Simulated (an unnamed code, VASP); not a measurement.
## Two plane-wave programs on CaO

```
CELL_PARAMETERS angstrom
0.00000 2.39003 2.39003
2.39003 0.00000 2.39003
2.39003 2.39003 0.00000
ATOMIC_POSITIONS crystal
Ca 0.00000 0.00000 0.00000
O 0.50000 0.50000 0.50000
```

Alike in both runs: task single point; functional r2SCAN; dispersion rVV10; k mesh 10 × 10 × 10; occupations fermi-dirac, width 0.03 eV; no spin polarisation.

|  | VASP | unnamed code |
| --- | --- | --- |
| version | VASP 6.6.1 | unnamed code |
| potentials or method | VASP PAW PBE potentials, release 64 (Ca_sv, O_h) | plane waves, PAW |
| plane-wave cutoff (eV) | 1480 | 500 |
| valence electrons in the cell | 16 | 16 |

|  | VASP | unnamed code | unnamed code less VASP |
| --- | --- | --- | --- |
| gap on the k mesh at the Fermi level (eV) | 4.15 | 4.16 | +0.007 |
| pressure (GPa) | 1.0 | 0.0 | -1.05 |

VASP's potentials were made for PBE, not for r2SCAN.

Run times:

- unnamed code: 2.4 s of wall time on 2 threads of an AMD EPYC 7R13 (Zen 3), started by `dft run input.yaml --threads 2 --pin off --max-ram 29491MiB --backend cpu --events-out ev --progress --plain --runs-dir out`.

Each run was timed once on a host shared with other jobs, which can slow it. A run may also have computed things that aren't shown. The unnamed code was a development build. These times show the scale of the cost.
